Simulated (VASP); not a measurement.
# Al3Si in VASP: single point with PBE

Aim: the single point of Al3Si with PBE.

Program: VASP 6.6.1. These are calculated values, not measurements. Logs are shortened: lines on timing, memory, paths and dates and some standing lists are left out, and cuts for length are marked.

### Step 1. The cell of the first run

The cell holds a slab with vacuum, 4 atoms: a = 2.857 Å, b = 2.857 Å, c = 22.999 Å, α = 90.00°, β = 90.00°, γ = 120.00°.

### Step 2. Single point, PBE

INCAR reads:

```
SYSTEM = Al3Si
ALGO = Normal ; DIPOL = 0.5 0.5 0.500
EDIFF = 1E-6 ; ENCUT = 400
GGA = PE ; GGA_COMPAT = .False.
IDIPOL = 3 ; ISIF = 2
ISMEAR = -1 ; LASPH = .True.
LCHARG = .True. ; LDIPOL = .True.
LELF = .True. ; LREAL = .False.
LVACPOTAV = .True. ; LVHAR = .True.
LWAVE = .False. ; NBANDS = 14
NELM = 120 ; NELMDL = -8
PREC = Accurate ; SIGMA = 0.08
```

KPOINTS reads:

```
k-points
0
Gamma
  16 16 1
  0 0 0
```

POSCAR reads:

```
Al3Si
1.0
    2.8574853682      0.0000000000      0.0000000000
   -1.4287426841      2.4746549198      0.0000000000
    0.0000000000      0.0000000000     22.9994000000
Al Si
3 1
Direct
    0.0000000000      0.0000000000      0.3467818715
    0.6666666667      0.3333333333      0.5506078635
    0.0000000000      0.0000000000      0.6532181295
    0.3333333333      0.6666666667      0.4493921349
```

Potentials or basis: VASP PAW PBE potentials, release 64 (Al, Si).

Started as:

```console
cat potpaw_PBE.64/Al/POTCAR potpaw_PBE.64/Si/POTCAR > POTCAR
mpirun -np 1 vasp_std > vasp.out
```

OUTCAR:

```text
SYSTEM = Al3Si
   EDIFF = 1E-6
   ENCUT = 400
   GGA = PE
   ISIF = 2
   ISMEAR = -1
   LASPH = .True.
   LREAL = .False.
   NELM = 120
   NELMDL = -8
   PREC = Accurate

 ion  position               nearest neighbor table
   1  0.000  0.000  0.347-   4 2.88   4 2.88   4 2.88
   2  0.667  0.333  0.551-   4 2.85   4 2.85   4 2.85   3 2.88   3 2.88   3 2.88
   3  0.000  0.000  0.653-   2 2.88   2 2.88   2 2.88
   4  0.333  0.667  0.449-   2 2.85   2 2.85   2 2.85   1 2.88   1 2.88   1 2.88

  LATTYP: Found a hexagonal cell.
 ALAT       =     2.8574853682
 C/A-ratio  =     8.0488251159

  Lattice vectors:

 A1 = (   2.8574853682,   0.0000000000,   0.0000000000)
 A2 = (  -1.4287426841,   2.4746549198,   0.0000000000)
 A3 = (   0.0000000000,   0.0000000000,  22.9994000000)

Analysis of symmetry for initial positions (statically):
=====================================================================
 Subroutine PRICEL returns:
 Original cell was already a primitive cell.

 Routine SETGRP: Setting up the symmetry group for a
 hexagonal supercell.

 Subroutine GETGRP returns: Found  6 space group operations
 (whereof  6 operations were pure point group operations)
 out of a pool of 24 trial point group operations.

The static configuration has the point symmetry C_3v.

Analysis of symmetry for dynamics (positions and initial velocities):
=====================================================================
 Subroutine PRICEL returns:
 Original cell was already a primitive cell.

 Routine SETGRP: Setting up the symmetry group for a
 hexagonal supercell.

 Subroutine GETGRP returns: Found  6 space group operations
 (whereof  6 operations were pure point group operations)
 out of a pool of 24 trial point group operations.

The dynamic configuration has the point symmetry C_3v.

 Subroutine INISYM returns: Found  6 space group operations
 (whereof  6 operations are pure point group operations),
 and found     1 'primitive' translations

----------------------------------------------------------------------------------------

                                     Primitive cell

  volume of cell :     162.6354

  direct lattice vectors                    reciprocal lattice vectors
     2.857485368  0.000000000  0.000000000     0.349958047  0.202048373  0.000000000
    -1.428742684  2.474654920  0.000000000     0.000000000  0.404096746  0.000000000
     0.000000000  0.000000000 22.999400000     0.000000000  0.000000000  0.043479395

  length of vectors
     2.857485368  2.857485368 22.999400000     0.404096746  0.404096746  0.043479395

  position of ions in fractional coordinates (direct lattice)
[... 104 lines left out ...]
  volume/ion in A,a.u.               =      40.66       274.38
  Fermi-wavevector in a.u.,A,eV,Ry     =   0.705209  1.332651  6.766437  0.497319
  Thomas-Fermi vector in A             =   1.790658
   LORBIT       =      0    0 simple, 1 ext, 2 COOP (PROOUT), +10 PAW based schemes
   GGA     = PE    functional components
   LHFCALC =     F    Hartree Fock is set to
   AEXX    =    0.0000 exact exchange contribution
   IVDW    =     0    specifies the selected vdW correction
   LEPSILON=     F    determine dielectric tensor
   LRPA    =     F    only Hartree local field effects (RPA)
 non-spin polarized calculation
  energy-cutoff  :      400.00
  volume of cell :      162.64
 maximum number of plane-waves:      2993
 NGX is ok and might be reduce to    20
   NGX =  9   NGY =  9   NGZ = 75

 dipolmoment           0.000000      0.000000     -0.085888 electrons x Angstroem

 number of electron      13.0000000 magnetization

 dipolmoment           0.000000      0.000000      0.001406 electrons x Angstroem

 Free energy of the ion-electron system (eV)
  ---------------------------------------------------
  ext. energy  EPLUGINS =         0.00000000
  ---------------------------------------------------
  free energy    TOTEN  =       -15.45689515 eV

  energy without entropy =      -15.42148026  energy(sigma->0) =      -15.43918770

 E-fermi :   0.9452     XC(G=0):  -5.0148

 val. band max:        0.8487596319   @ k =   0.2500   0.0625   0.0000
 cond. band min:       1.0024560312   @ k =   0.1875   0.1875   0.0000
 fundamental gap:      0.1536963993
 Fermi energy:         0.9452133245

 k-point     1 :       0.0000    0.0000    0.0000
  band No.  band energies     occupation
      1     -11.0803      2.00000
      2      -9.0426      2.00000
      3      -7.4707      2.00000
      4      -5.4766      2.00000
      5      -2.8687      2.00000
      6       0.0516      1.99997
      7       2.6726      0.00000
      8       4.3943      0.00000
      9       4.8800      0.00000
     10       6.1643      0.00000
     11       6.2665      0.00000
     12       8.5457      0.00000
     13       8.7729      0.00000
     14       9.1129      0.00000
[... 377 lines left out ...]
      1      -7.6996      2.00000
      2      -5.6226      2.00000
      3      -4.0918      2.00000
      4      -2.1107      2.00000
      5      -0.5993      2.00000
      6       0.2667      1.99959
      7       1.0654      0.36407
      8       1.6543      0.00028
      9       2.7593      0.00000
     10       3.1589      0.00000
     11       3.4742      0.00000
     12       4.6036      0.00000
     13       5.1171      0.00000
     14       5.9431      0.00000

 [... further k-points ...]

------------------------ aborting loop because EDIFF is reached ----------------------------------------

  FORCE on cell =-STRESS in cart. coord.  units (eV):
  Direction    XX          YY          ZZ          XY          YZ          ZX
  --------------------------------------------------------------------------------------
  -------------------------------------------------------------------------------------
  Total       -2.2492772     -2.2492772     -1.5567989      0.0000000      0.0000000      0.0000000
  in kB      -22.1583998    -22.1583998    -15.3365589      0.0000000      0.0000000      0.0000000
  external PRESSURE =     -19.8844528 kB  Pullay stress =       0.0000000 kB

 VOLUME and BASIS-vectors are now :
 -----------------------------------------------------------------------------
  energy-cutoff  :      400.00
  volume of cell :      162.64
      direct lattice vectors                 reciprocal lattice vectors
     2.857485368  0.000000000  0.000000000     0.349958047  0.202048373  0.000000000
    -1.428742684  2.474654920  0.000000000     0.000000000  0.404096746  0.000000000
     0.000000000  0.000000000 22.999400000     0.000000000  0.000000000  0.043479395

 POSITION                                       TOTAL-FORCE (eV/Angst)
 -----------------------------------------------------------------------------------
      0.00000      0.00000      7.97577         0.000000      0.000000      0.302262
      1.42874      0.82488     12.66365         0.000000      0.000000     -0.380824
      0.00000      0.00000     15.02363        -0.000000      0.000000      0.011144
     -0.00000      1.64977     10.33575        -0.000000      0.000000      0.067419
 -----------------------------------------------------------------------------------
    total drift:                                0.000000     -0.000000      0.000045

  FREE ENERGIE OF THE ION-ELECTRON SYSTEM (eV)
  ---------------------------------------------------
  free  energy   TOTEN  =       -15.4568951487 eV

  energy  without entropy=      -15.4214802597  energy(sigma->0) =      -15.43918770

 vacuum level on the upper side and lower side of the slab         5.041         5.005
```

OSZICAR:

```text
N       E                     dE             d eps       ncg     rms          rms(c)
DAV:   1     0.275045169058E+02    0.27505E+02   -0.35953E+03   840   0.524E+02
DAV:   2    -0.139936666797E+02   -0.41498E+02   -0.38208E+02  1182   0.100E+02
DAV:   3    -0.158645537104E+02   -0.18709E+01   -0.18305E+01  1132   0.212E+01
[... 18 lines left out ...]
DAV:  22    -0.154568496337E+02   -0.39738E-04   -0.25426E-06   876   0.378E-03    0.942E-04
DAV:  23    -0.154568820054E+02   -0.32372E-04   -0.29024E-06   852   0.343E-03    0.444E-04
DAV:  24    -0.154568925121E+02   -0.10507E-04   -0.57603E-07   846   0.145E-03    0.408E-04
DAV:  25    -0.154568948005E+02   -0.22884E-05   -0.10515E-07   784   0.665E-04    0.103E-04
DAV:  26    -0.154568951487E+02   -0.34822E-06   -0.95352E-09   750   0.279E-04
   1 F= -.15456895E+02 E0= -.15439188E+02  d E =-.354149E-01
```

stdout:

```text
POSCAR found type information on POSCAR AlSi
 POSCAR found :  2 types and       4 ions
 scaLAPACK will be used
 LDA part: xc-table for (Slater+PW92), standard interpolation
 POSCAR, INCAR and KPOINTS ok, starting setup
 FFT: planning ... GRIDC
 FFT: planning ... GRID_SOFT
 FFT: planning ... GRID
 WAVECAR not read
 entering main loop
 -----------------------------------------------------------------------------
|                                                                             |
|           W    W    AA    RRRRR   N    N  II  N    N   GGGG   !!!           |
|           W    W   A  A   R    R  NN   N  II  NN   N  G    G  !!!           |
|           W    W  A    A  R    R  N N  N  II  N N  N  G       !!!           |
|           W WW W  AAAAAA  RRRRR   N  N N  II  N  N N  G  GGG   !            |
|           WW  WW  A    A  R   R   N   NN  II  N   NN  G    G                |
|           W    W  A    A  R    R  N    N  II  N    N   GGGG   !!!           |
|                                                                             |
|     Did not find any points to average over, which means that no vacuum     |
|     field-free region was found. Please increase the size of  your cell     |
|     in the dimension of the dipole correction to obtain accurate            |
|     workfunction values.                                                    |
|                                                                             |
 -----------------------------------------------------------------------------
```

Wall time 1.8 min (1 thread of Intel Xeon 8481C, shared host); peak memory 0.24 GiB.

What came out:

| Item | Value |
| --- | --- |
| Free energy | -15.4569 eV |
| Largest force | 0.381 eV/Å |
| Band gap on the k mesh | zero (an odd number of electrons rules out a gap without spin polarisation) |

Forces on the atoms (eV/Å):
```
Al   0.000  0.000  0.302
Al   0.000  0.000 -0.381
Al   0.000  0.000  0.011
Si   0.000  0.000  0.067
```

The gap in the log of VASP goes by the Fermi energy; the results here count the filled bands.